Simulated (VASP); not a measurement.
## Al2B2N: single point with PBE

The system is Al2B2N.

```xyz
5
Lattice="-1.9313 1.9313 5.0714 1.9313 -1.9313 5.0714 1.9313 1.9313 -5.0714" Properties=species:S:1:pos:R:3 pbc="T T T"
Al    0.0000    1.9313    2.5357
Al    1.9313    0.0000    2.5357
B     0.0000    0.0000    3.7117
B     0.0000    0.0000    6.4310
N     0.0000    0.0000    5.0714
```

The cell was generated, and may not be a known phase.

- Program: VASP 6.6.1
- Task: single point
- Functional: PBE
- Potentials or basis: VASP PAW PBE potentials, release 64 (Al, B, N)
- Cutoff: 520 eV
- k mesh: 6 × 6 × 6
- Occupations: gaussian, width 0.1 eV
- Spin: no spin polarisation

```json
{
  "Pressure": "-0.1 GPa",
  "Band gap on the k mesh": "zero (an odd number of electrons rules out a gap without spin polarisation)"
}
```

Levels at points of the mesh, in eV from the Fermi level:
```
           k point  band 5  band 6  band 7  band 8  band 9  band 10  band 11  band 12
(0.00, 0.00, 0.00)   -4.12   -3.66   -2.68   -2.68    0.56     1.70     3.32     3.69
(0.50, 0.00, 0.00)   -4.82   -4.22   -2.64   -1.05    0.20     1.01     2.48     2.97
(0.50, 0.50, 0.00)   -5.76   -5.60   -5.12   -2.00   -1.46     1.72     2.04     2.73
(0.50, 0.50, 0.50)   -4.72   -4.72   -0.36   -0.36   -0.22     0.51     0.51     1.34
```

Wall time 56 s on 1 thread of AMD EPYC 9R45 96-Core Processor (Zen 5) (shared host), peak memory 0.28 GiB.

Caveat: an odd number of electrons without spin polarisation forces a metal; a magnetic or distorted state may lie lower.
